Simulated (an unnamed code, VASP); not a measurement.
**One calculation of GaN, two programs**

```
CELL_PARAMETERS angstrom
3.10050 0.00000 0.00000
-1.55025 2.68511 0.00000
0.00000 0.00000 5.16600
ATOMIC_POSITIONS crystal
Ga 0.33333 0.66667 0.00000
Ga 0.66667 0.33333 0.50000
N 0.33333 0.66667 0.37500
N 0.66667 0.33333 0.87500
```

Change from the starting cell: strain -0.025 along x and y, +0.000 along z, atoms carried along.

Alike in both runs: task single point; functional r2SCAN; k mesh 12 × 12 × 6; occupations gaussian, width 0.05 eV; no spin polarisation.

```csv
,VASP,unnamed code
version,VASP 6.6.1,unnamed code
potentials or method,"VASP PAW PBE potentials, release 64 (Ga_d, N)","scalar-relativistic, plane waves, PAW"
plane-wave cutoff (eV),520,500
valence electrons in the cell,36,36
```

VASP gave:

| Quantity | Value |
| --- | --- |
| gap on the k mesh at the Fermi level (eV) | 2.64 |
| least direct gap on the mesh (eV) | 2.64 |
| pressure (GPa) | 13.8 |
| traceless stress, the component that is largest in VASP (GPa) | -6.36 |
| rms of the force components (eV/Å) | 0.119 |

What did the unnamed code give for the same quantities?

gap on the k mesh at the Fermi level (eV): 2.65; least direct gap on the mesh (eV): 2.65; pressure (GPa): 12.5; traceless stress, the component that is largest in VASP (GPa): -6.29; rms of the force components (eV/Å): 0.108.

VASP's potentials were made for PBE, not for r2SCAN. Atom by atom the forces differ by 0.011 eV/Å (rms over components).

How long it took:

- unnamed code: 31 s of wall time on 1 thread of an Intel Xeon at 2.5 GHz (Skylake/Cascade Lake), started by `dft run input.yaml --threads 1 --pin off --max-ram 2560MiB --backend cpu --events-out ev --progress --plain --runs-dir out`.

Each time is that of a single run on a shared host, so it is rough. A time includes anything else that the run computed. The unnamed code was a development build.
